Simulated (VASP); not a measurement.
# Li4Nb4O11 (a cell with a defect) in VASP: further runs

Runs on Li4Nb4O11 (a cell with a defect). Level: PBEsol. Tasks: single point.

Program: VASP 6.6.1. These are calculated values, not measurements. Logs are shortened: lines on timing, memory, paths and dates and some standing lists are left out, and cuts for length are marked.

### Step 1. The cell of the first run

The cell holds a defect, 19 atoms: a = 5.183 Å, b = 5.445 Å, c = 7.517 Å, α = 93.91°, β = 90.00°, γ = 90.00°.

### Step 2. Single point, PBEsol

Input file INCAR:

```
  ALGO = Normal
  EDIFF = 1E-7
  ENCUT = 520
  GGA = PS
  ISIF = 2
  ISMEAR = 0
  LASPH = T
  LCHARG = F
  LREAL = Auto
  LWAVE = F
  NBANDS = 80
  NELECT = 128.0
  NELM = 80
  PREC = Accurate
  SIGMA = 0.05
```

Input file KPOINTS:

```
k-points
0
Gamma
  4 4 4
```

Input file POSCAR:

```
Li4Nb4O11
1.0
    5.1825903872      0.0000000000      0.0000000000
    0.0000000000      2.9921699552     -4.5492247954
    0.0000000000      5.9843399104      4.5492247953
Li Nb O
4 4 11
Direct
    0.0000000000      0.5000000000      0.2500000000
    0.5000000000      0.0000000000      0.7500000000
    0.0000000000      0.5000000000      0.7500000000
    0.5000000000      0.0000000000      0.2500000000
    0.0000000000      0.0000000000      0.0000000000
    0.5000000000      0.5000000000      0.5000000000
    0.0000000000      0.0000000000      0.5000000000
    0.5000000000      0.5000000000      0.0000000000
    0.8795714442      0.0000000000      0.2500000000
    0.3795714442      0.5000000000      0.7500000000
    0.8102142779      0.6897857221      0.9397857221
    0.8102142779      0.3102142779      0.5602142779
    0.3102142779      0.8102142779      0.0602142779
    0.1204285558      0.0000000000      0.7500000000
    0.6204285558      0.5000000000      0.2500000000
    0.6897857221      0.8102142779      0.5602142779
    0.1897857221      0.3102142779      0.0602142779
    0.3540921507      0.1993597719      0.4397857221
    0.6897857221      0.1897857221      0.9397857221
```

Potentials or basis: VASP PAW PBE potentials, release 64 (Li_sv, Nb_sv, O).

The run is started by

```bash
cat potpaw_PBE.64/Li_sv/POTCAR potpaw_PBE.64/Nb_sv/POTCAR potpaw_PBE.64/O/POTCAR > POTCAR
mpirun -np 1 vasp_std > vasp.out
```

OUTCAR:

```text
EDIFF = 1E-7
   ENCUT = 520
   GGA = PS
   ISIF = 2
   ISMEAR = 0
   LASPH = T
   LREAL = Auto
   NELECT = 128.0
   NELM = 80
   PREC = Accurate

 ion  position               nearest neighbor table
   1  0.000  0.500  0.250-  15 1.97  17 1.97
   2  0.500  0.000  0.750-  14 1.97  16 1.97  19 1.97
   3  0.000  0.500  0.750-  10 1.97  11 1.97  12 1.97
   4  0.500  0.000  0.250-  18 1.89   9 1.97  13 1.97
   5  0.000  0.000  0.000-  13 1.98  19 1.98  14 1.98   9 1.98  17 1.98  11 1.98
   6  0.500  0.500  0.500-  18 1.83  12 1.98  15 1.98  10 1.98  16 1.98
   7  0.000  0.000  0.500-  16 1.98  14 1.98   9 1.98  12 1.98  18 2.19
   8  0.500  0.500  0.000-  11 1.98  17 1.98  15 1.98  10 1.98  13 1.98  19 1.98
   9  0.880  0.000  0.250-   4 1.97   5 1.98   7 1.98
  10  0.380  0.500  0.750-   3 1.97   6 1.98   8 1.98
  11  0.810  0.690  0.940-   3 1.97   8 1.98   5 1.98
  12  0.810  0.310  0.560-   3 1.97   6 1.98   7 1.98
  13  0.310  0.810  0.060-   4 1.97   5 1.98   8 1.98
  14  0.120  0.000  0.750-   2 1.97   5 1.98   7 1.98
  15  0.620  0.500  0.250-   1 1.97   6 1.98   8 1.98
  16  0.690  0.810  0.560-   2 1.97   7 1.98   6 1.98
  17  0.190  0.310  0.060-   1 1.97   8 1.98   5 1.98
  18  0.354  0.199  0.440-   6 1.83   4 1.89   7 2.19
  19  0.690  0.190  0.940-   2 1.97   5 1.98   8 1.98

  LATTYP: Found a simple monoclinic cell.
 ALAT       =     5.4450461228
 B/A-ratio  =     0.9517991713
 C/A-ratio  =     1.3805512169
 COS(beta)  =    -0.0681454888

  Lattice vectors:

 A1 = (   0.0000000000,   2.9921699552,  -4.5492247954)
 A2 = (  -5.1825903872,   0.0000000000,   0.0000000000)
 A3 = (   0.0000000000,   5.9843399104,   4.5492247953)

Analysis of symmetry for initial positions (statically):
=====================================================================
 Subroutine PRICEL returns:
 Original cell was already a primitive cell.

 Routine SETGRP: Setting up the symmetry group for a
 simple monoclinic supercell.

 Subroutine GETGRP returns: Found  1 space group operations
 (whereof  1 operations were pure point group operations)
 out of a pool of  4 trial point group operations.

The static configuration has the point symmetry C_1 .

Analysis of symmetry for dynamics (positions and initial velocities):
=====================================================================
 Subroutine PRICEL returns:
 Original cell was already a primitive cell.

 Routine SETGRP: Setting up the symmetry group for a
 simple monoclinic supercell.

 Subroutine GETGRP returns: Found  1 space group operations
 (whereof  1 operations were pure point group operations)
 out of a pool of  4 trial point group operations.

The dynamic configuration has the point symmetry C_1 .

 Subroutine INISYM returns: Found  1 space group operations
 (whereof  1 operations are pure point group operations),
 and found     1 'primitive' translations

----------------------------------------------------------------------------------------

                                     Primitive cell

  volume of cell :     211.6371

  direct lattice vectors                    reciprocal lattice vectors
     5.182590387  0.000000000  0.000000000     0.192953702  0.000000000  0.000000000
     0.000000000  2.992169955 -4.549224795     0.000000000  0.111401872 -0.146545114
     0.000000000  5.984339910  4.549224795     0.000000000  0.111401872  0.073272557

  length of vectors
     5.182590387  5.445046123  7.517165051     0.192953702  0.184081089  0.133338834

  position of ions in fractional coordinates (direct lattice)
     0.000000000  0.500000000  0.250000000
     0.500000000  0.000000000  0.750000000
     0.000000000  0.500000000  0.750000000
     0.500000000  0.000000000  0.250000000
     0.000000000  0.000000000  0.000000000
     0.500000000  0.500000000  0.500000000
[... 11 lines left out ...]
     0.354092151  0.199359772  0.439785722
     0.689785722  0.189785722  0.939785722

  ion indices of the primitive-cell ions
   primitive index   ion index
                 1           1
                 2           2
                 3           3
                 4           4
                 5           5
                 6           6
[... 11 lines left out ...]
                18          18
                19          19

----------------------------------------------------------------------------------------

 KPOINTS: k-points

Automatic generation of k-mesh.
 Grid dimensions read from file:
 generate k-points for:    4    4    4

 Generating k-lattice:

  Cartesian coordinates                     Fractional coordinates (reciprocal lattice)
     0.048238425  0.000000000  0.000000000     0.250000000  0.000000000  0.000000000
     0.000000000  0.027850468 -0.036636279     0.000000000  0.250000000  0.000000000
     0.000000000  0.027850468  0.018318139     0.000000000  0.000000000  0.250000000

  Length of vectors
     0.048238425  0.046020272  0.033334708

  Shift w.r.t. Gamma in fractional coordinates (k-lattice)
     0.000000000  0.000000000  0.000000000

 Subroutine IBZKPT returns following result:
 ===========================================

 Found     36 irreducible k-points:

 Following reciprocal coordinates:
            Coordinates               Weight
  0.000000  0.000000  0.000000      1.000000
  0.250000  0.000000  0.000000      2.000000
  0.500000  0.000000  0.000000      1.000000
  0.000000  0.250000  0.000000      2.000000
  0.250000  0.250000  0.000000      2.000000
  0.250000 -0.250000 -0.000000      2.000000
[... 16 lines left out ...]
  0.000000 -0.250000  0.250000      2.000000
  0.250000 -0.250000  0.250000      2.000000
 [... further k-points ...]
   k-points           NKPTS =     36   k-points in BZ     NKDIM =     36   number of bands    NBANDS=     80
   number of dos      NEDOS =    301   number of ions     NIONS =     19
   total plane-waves  NPLWV =  89600
   dimension x,y,z NGX =    40 NGY =   40 NGZ =   56
   dimension x,y,z NGXF=    80 NGYF=   80 NGZF=  112
   ions per type =               4   4  11
   NGX,Y,Z   is equivalent  to a cutoff of  12.83, 12.21, 12.38 a.u.
   NGXF,Y,Z  is equivalent  to a cutoff of  25.66, 24.43, 24.77 a.u.
 SYSTEM =  unknown system
   PREC   = accura    normal or accurate (medium, high low for compatibility)
   ISTART =      0    job   : 0-new  1-cont  2-samecut
   ICHARG =      2    charge: 1-file 2-atom 10-const
   ISPIN  =      1    spin polarized calculation?
   LNONCOLLINEAR =      F non collinear calculations
   LSORBIT =      F    spin-orbit coupling
   LASPH  =      T    aspherical Exc in radial PAW
   ENCUT  =  520.0 eV  38.22 Ry    6.18 a.u.   9.64 10.12 13.98*2*pi/ulx,y,z
   NELM   =     80;   NELMIN=  2; NELMDL= -5     # of ELM steps
   EDIFF  = 0.1E-06   stopping-criterion for ELM
   LREAL  =      T    real-space projection
   EDIFFG = 0.1E-05   stopping-criterion for IOM
   NSW    =      0    number of steps for IOM
   IBRION =     -1    ionic relax: 0-MD 1-quasi-New 2-CG
   NFREE  =      0    steps in history (QN), initial steepest desc. (CG)
   ISIF   =      2    stress and relaxation
   ISYM   =      2    0-nonsym 1-usesym 2-fastsym
   POTIM  = 0.5000    time-step for ionic-motion
   TEBEG  =    0.0;   TEEND  =   0.0 temperature during run
   PSTRESS=    0.0 pullay stress
   NELECT =     128.0000    total number of electrons
   NUPDOWN=      -1.0000    fix difference up-down
   EMIN   =  10.00;   EMAX   =-10.00  energy-range for DOS
   EFERMI =   0.00;   METHOD = LEGACY
   ISMEAR =     0;   SIGMA  =   0.05  broadening in eV -4-tet -1-fermi 0-gaus
   EFERMI_NEDOS =   21; number of points for ismear=-14 and -15
   IALGO  =     38    algorithm
   IMIX   =      4    mixing-type and parameters
     AMIX     =   0.40;   BMIX     =  1.00
     AMIX_MAG =   1.60;   BMIX_MAG =  1.00
  volume/ion in A,a.u.               =      11.14        75.17
  Fermi-wavevector in a.u.,A,eV,Ry     =   1.384462  2.616253 26.078745  1.916734
  Thomas-Fermi vector in A             =   2.508963
   LORBIT       =      0    0 simple, 1 ext, 2 COOP (PROOUT), +10 PAW based schemes
   GGA     = PS    functional components
   LHFCALC =     F    Hartree Fock is set to
   AEXX    =    0.0000 exact exchange contribution
   IVDW    =     0    specifies the selected vdW correction
   LEPSILON=     F    determine dielectric tensor
   LRPA    =     F    only Hartree local field effects (RPA)
 non-spin polarized calculation
 Gauss-broadening in eV      SIGMA  =   0.05
  energy-cutoff  :      520.00
  volume of cell :      211.64
 maximum number of plane-waves:      5740
 NGX is ok and might be reduce to    40

 number of electron     127.9999966 magnetization

 Free energy of the ion-electron system (eV)
  ---------------------------------------------------
  ext. energy  EPLUGINS =         0.00000000
  ---------------------------------------------------
  free energy    TOTEN  =      -165.56558270 eV

  energy without entropy =     -165.56558270  energy(sigma->0) =     -165.56558270

 E-fermi :   4.2720     XC(G=0): -10.6846

 val. band max:        4.0239818334   @ k =   0.2500   0.0000   0.5000
 cond. band min:       4.5396245339   @ k =   0.0000   0.0000   0.5000
 fundamental gap:      0.5156427005
 Fermi energy:         4.2719596625

 k-point     1 :       0.0000    0.0000    0.0000
  band No.  band energies     occupation
      1     -51.8461      2.00000
      2     -51.3313      2.00000
      3     -50.2894      2.00000
      4     -50.2251      2.00000
      5     -39.2009      2.00000
      6     -38.1467      2.00000
[... 68 lines left out ...]
     75       8.6683      0.00000
     76       8.8529      0.00000

 k-point     2 :       0.2500    0.0000    0.0000
  band No.  band energies     occupation
      1     -51.8461      2.00000
      2     -51.3313      2.00000
      3     -50.2892      2.00000
      4     -50.2253      2.00000
      5     -39.2009      2.00000
      6     -38.1468      2.00000
[... 1730 lines left out ...]
 k-point    24 :       0.2500   -0.2500    0.2500
  band No.  band energies     occupation
      1     -51.8461      2.00000
      2     -51.3313      2.00000
      3     -50.2891      2.00000
      4     -50.2254      2.00000
      5     -39.2009      2.00000
      6     -38.1468      2.00000
[... 68 lines left out ...]
     75       8.4595      0.00000
     76       8.6462      0.00000

 [... further k-points ...]

 [bands above 76 left out]

------------------------ aborting loop because EDIFF is reached ----------------------------------------

  FORCE on cell =-STRESS in cart. coord.  units (eV):
  Direction    XX          YY          ZZ          XY          YZ          ZX
  --------------------------------------------------------------------------------------
  -------------------------------------------------------------------------------------
  Total      -23.6915917    -21.3149928    -23.3283129      1.0248106     -1.7466323     -0.7390288
  in kB     -179.3548090   -161.3630064   -176.6046437      7.7582257    -13.2227038     -5.5947430
  external PRESSURE =    -172.4408197 kB  Pullay stress =       0.0000000 kB

 VOLUME and BASIS-vectors are now :
 -----------------------------------------------------------------------------
  energy-cutoff  :      520.00
  volume of cell :      211.64
      direct lattice vectors                 reciprocal lattice vectors
     5.182590387  0.000000000  0.000000000     0.192953702  0.000000000  0.000000000
     0.000000000  2.992169955 -4.549224795     0.000000000  0.111401872 -0.146545114
     0.000000000  5.984339910  4.549224795     0.000000000  0.111401872  0.073272557

 POSITION                                       TOTAL-FORCE (eV/Angst)
 -----------------------------------------------------------------------------------
      0.00000      2.99217     -1.13731        -0.502062     -1.223268     -0.325130
      2.59130      4.48825      3.41192         0.127781      0.493369      0.229800
      0.00000      5.98434      1.13731        -0.155749      0.623199      0.592487
      2.59130      1.49608      1.13731         0.346602     -0.587984     -0.595074
      0.00000      0.00000      0.00000        -0.236080     -0.172639     -0.171212
      2.59130      4.48825     -0.00000         3.322900     -0.162385      2.149269
[... 11 lines left out ...]
      1.83511      3.22835      1.09375        -3.010074     -1.140136      1.670921
      3.57488      6.19187      3.41192         0.212927      0.071618     -0.021946
 -----------------------------------------------------------------------------------
    total drift:                               -0.001651     -0.000333     -0.002394

  FREE ENERGIE OF THE ION-ELECTRON SYSTEM (eV)
  ---------------------------------------------------
  free  energy   TOTEN  =      -165.5655827049 eV

  energy  without entropy=     -165.5655827049  energy(sigma->0) =     -165.56558270
```

It took 18 min on 1 thread of Intel Xeon Platinum 8175M at 2.50GHz (Skylake/Cascade Lake), shared host; peak memory 0.51 GiB.

What came out:

```yaml
Free_energy: -165.5656 eV
Largest_force: 5.158 eV/Å
```

Forces on the atoms (eV/Å):
```
Li  -0.502 -1.223 -0.325
Li   0.128  0.493  0.230
Li  -0.156  0.623  0.592
Li   0.347 -0.588 -0.595
Nb  -0.236 -0.173 -0.171
Nb   3.323 -0.162  2.149
Nb  -3.047  3.277 -2.566
Nb   0.200 -0.159  0.058
O    1.033  1.691  1.942
O   -0.264 -1.422 -1.606
O    0.039  0.185 -0.146
O    1.114 -0.736  0.333
O   -0.178  0.240  0.229
O    0.049 -2.484 -1.251
O   -0.531  1.607  0.331
O    1.544 -0.167 -1.002
O   -0.064  0.066  0.148
O   -3.010 -1.140  1.671
O    0.213  0.072 -0.022
```

Levels at points of the mesh, in eV from the Fermi level:
| k point | band 61 | band 62 | band 63 | band 64 | band 65 | band 66 | band 67 | band 68 |
| --- | --- | --- | --- | --- | --- | --- | --- | --- |
| (0.00, 0.00, 0.00) | -0.91 | -0.47 | -0.43 | -0.32 | 0.30 | 1.10 | 1.61 | 1.74 |
| (0.50, 0.00, 0.00) | -1.06 | -0.72 | -0.42 | -0.33 | 1.10 | 1.53 | 1.82 | 2.36 |
| (0.00, 0.50, 0.00) | -1.11 | -0.82 | -0.45 | -0.40 | 1.22 | 1.59 | 1.83 | 2.38 |
| (0.50, 0.50, 0.00) | -1.03 | -0.92 | -0.86 | -0.81 | 0.67 | 1.23 | 1.60 | 1.68 |
| (0.00, 0.00, 0.50) | -0.99 | -0.45 | -0.36 | -0.29 | 0.27 | 1.11 | 2.20 | 2.30 |
| (0.50, 0.00, 0.50) | -0.84 | -0.66 | -0.41 | -0.33 | 0.99 | 1.70 | 2.09 | 2.57 |
| (0.00, 0.50, 0.50) | -0.87 | -0.71 | -0.44 | -0.40 | 1.03 | 1.74 | 2.15 | 2.65 |
| (0.50, 0.50, 0.50) | -0.99 | -0.95 | -0.93 | -0.84 | 0.67 | 1.24 | 2.20 | 2.31 |

Caveat: the cell carries a net charge on a neutralising background, which shifts energy and pressure; the cell differs from its parent crystal (atoms taken out, atom 18 moved 1.000 of the way to it and +0.233 Å across, host rigid); the cell is charged against a uniform background, so pressure and absolute levels hang on convention; the cutoff is under 1.25 times the usual one of these potentials, so pressure, stress and relaxed cells hold a basis-set (Pulay) error; the PAW data sets were made with another functional, which shifts forces and pressure a little.

(Part 1 of 2 ends here.)
